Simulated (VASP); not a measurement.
# MnO2 (fluorite type) (Fm-3m) in VASP: further runs, part 2 of 2

VASP 6.6.1. Earlier steps stand in the parts before.

## Step 4: Single point, PBE

This run uses another cell than the first one, of 7.72 Å³/atom.

The input, INCAR:

```
SYSTEM = MnO2
  PREC = Accurate
  ENCUT = 520
  EDIFF = 1E-7
  ISMEAR = -1
  SIGMA = 0.06122561905347299
  LREAL = .False.
  LASPH = .True.
  NELM = 80
  ALGO = Normal
  ISIF = 2
  LWAVE = .False.
  LCHARG = .False.
  GGA = PE
  NBANDS = 20
```

The input, KPOINTS:

```
Automatic mesh
0
Gamma
  21 21 21
  0 0 0
```

The input, POSCAR:

```
MnO2
1.0
    0.0000000000      2.2627424124      2.2627424124
    2.2627424124      0.0000000000      2.2627424124
    2.2627424124      2.2627424124      0.0000000000
Mn O
1 2
Direct
    0.0000000000      0.0000000000      0.0000000000
    0.2500000000      0.2500000000      0.2500000000
    0.7500000000      0.7500000000      0.7500000000
```

On the command line:

```bash
cat potpaw_PBE.64/Mn_pv/POTCAR potpaw_PBE.64/O/POTCAR > POTCAR
mpirun -np 1 vasp_std > vasp.out
```

It took 3 min on 1 thread of Intel Xeon 8259CL, shared host; peak memory 0.24 GiB.

The run converged. Its results:

```
Free energy            : -22.0308 eV
Pressure               : 20.9 GPa
Band gap on the k mesh : zero (an odd number of electrons rules out a gap without spin polarisation)
```

Levels at points of the mesh, in eV from the Fermi level:
```
           k point  band 11  band 12  band 13  band 14  band 15  band 16
(0.00, 0.00, 0.00)    -1.43    -0.91    -0.91     3.29     3.29     3.29
```

Caveat: the cell stands under pressure; an odd number of electrons without spin polarisation forces a metal; a magnetic or distorted state may lie lower; the run has no spin polarisation; semilocal functionals often make such compounds metallic where correlation or magnetic order opens a gap, which also shifts bond lengths. Spin polarisation is off, so any magnetic state and its effect on volume and gap are missing.

## Step 5: Single point, PBE

This run uses another cell than the first one, of 7.72 Å³/atom.

The input, INCAR:

```
PREC = Accurate
ENCUT = 520
EDIFF = 1E-6
ISMEAR = -1
SIGMA = 0.06122561905347299
LREAL = False
LASPH = True
NELM = 100
ALGO = Normal
ISIF = 2
LWAVE = False
LCHARG = False
GGA = PE
NBANDS = 20
```

The input, KPOINTS:

```
regular mesh
0
Gamma
  21 21 21
```

POSCAR is that of step 4.

Potentials or basis: VASP PAW PBE potentials, release 64 (Mn_pv, O).

On the command line:

```bash
cat potpaw_PBE.64/Mn_pv/POTCAR potpaw_PBE.64/O/POTCAR > POTCAR
mpirun -np 1 vasp_std > vasp.out
```

OUTCAR:

```text
PREC = Accurate
   ENCUT = 520
   EDIFF = 1E-6
   ISMEAR = -1
   LREAL = False
   LASPH = True
   NELM = 100
   ISIF = 2
   GGA = PE

 ion  position               nearest neighbor table
   1  0.000  0.000  0.000-   2 1.96   3 1.96   3 1.96   3 1.96   3 1.96   2 1.96   2 1.96   2 1.96

   2  0.250  0.250  0.250-   1 1.96   1 1.96   1 1.96   1 1.96
   3  0.750  0.750  0.750-   1 1.96   1 1.96   1 1.96   1 1.96

  LATTYP: Found a face centered cubic cell.
 ALAT       =     4.5254848248

  Lattice vectors:

[... 193 lines left out ...]
      6       0.6826      2.00000
[... 541 lines left out ...]
     19      26.5675      0.00000
     20      26.6243      0.00000

 [... further k-points ...]
[... 5 lines left out ...]
  --------------------------------------------------------------------------------------
  -------------------------------------------------------------------------------------
  Total        3.0294073      3.0294073      3.0294073      0.0000000      0.0000000     -0.0000000
  in kB      209.4753422    209.4753422    209.4753422      0.0000000      0.0000000     -0.0000000
  external PRESSURE =     209.4753422 kB  Pullay stress =       0.0000000 kB

 VOLUME and BASIS-vectors are now :
 -----------------------------------------------------------------------------
  energy-cutoff  :      520.00
  volume of cell :       23.17
      direct lattice vectors                 reciprocal lattice vectors
     0.000000000  2.262742412  2.262742412    -0.220970800  0.220970800  0.220970800
     2.262742412  0.000000000  2.262742412     0.220970800 -0.220970800  0.220970800
     2.262742412  2.262742412  0.000000000     0.220970800  0.220970800 -0.220970800

 POSITION                                       TOTAL-FORCE (eV/Angst)
 -----------------------------------------------------------------------------------
      0.00000      0.00000      0.00000        -0.000000     -0.000000      0.000000
      1.13137      1.13137      1.13137        -0.000000     -0.000000      0.000000
      3.39411      3.39411      3.39411         0.000000      0.000000     -0.000000
 -----------------------------------------------------------------------------------
    total drift:                               -0.000000      0.000000      0.000000

  FREE ENERGIE OF THE ION-ELECTRON SYSTEM (eV)
  ---------------------------------------------------
  free  energy   TOTEN  =       -22.0307579197 eV

  energy  without entropy=      -21.9755634828  energy(sigma->0) =      -22.00316070
```

stdout:

```text
POSCAR found type information on POSCAR MnO
 POSCAR found :  2 types and       3 ions
 scaLAPACK will be used
 LDA part: xc-table for (Slater+PW92), standard interpolation
 POSCAR, INCAR and KPOINTS ok, starting setup
 FFT: planning ... GRIDC
 FFT: planning ... GRID_SOFT
 FFT: planning ... GRID
 WAVECAR not read
 entering main loop
```

Wall time 2.8 min (1 thread of Intel Xeon 8259CL, shared host); peak memory 0.23 GiB.

Results:

| Item | Value |
| --- | --- |
| Free energy | -22.0308 eV |
| Pressure | 20.9 GPa |
| Band gap on the k mesh | zero (an odd number of electrons rules out a gap without spin polarisation) |

Levels at points of the mesh, in eV from the Fermi level:
```csv
k point,band 10,band 11,band 12,band 13,band 14,band 15,band 16,band 17
"(0.00, 0.00, 0.00)",-1.43,-1.43,-0.91,-0.91,3.29,3.29,3.29,8.69
```

Caveat: the cell stands under pressure; an odd number of electrons without spin polarisation forces a metal; a magnetic or distorted state may lie lower; the run has no spin polarisation; semilocal functionals often make such compounds metallic where correlation or magnetic order opens a gap, which also shifts bond lengths. Spin polarisation is off, so any magnetic state and its effect on volume and gap are missing.
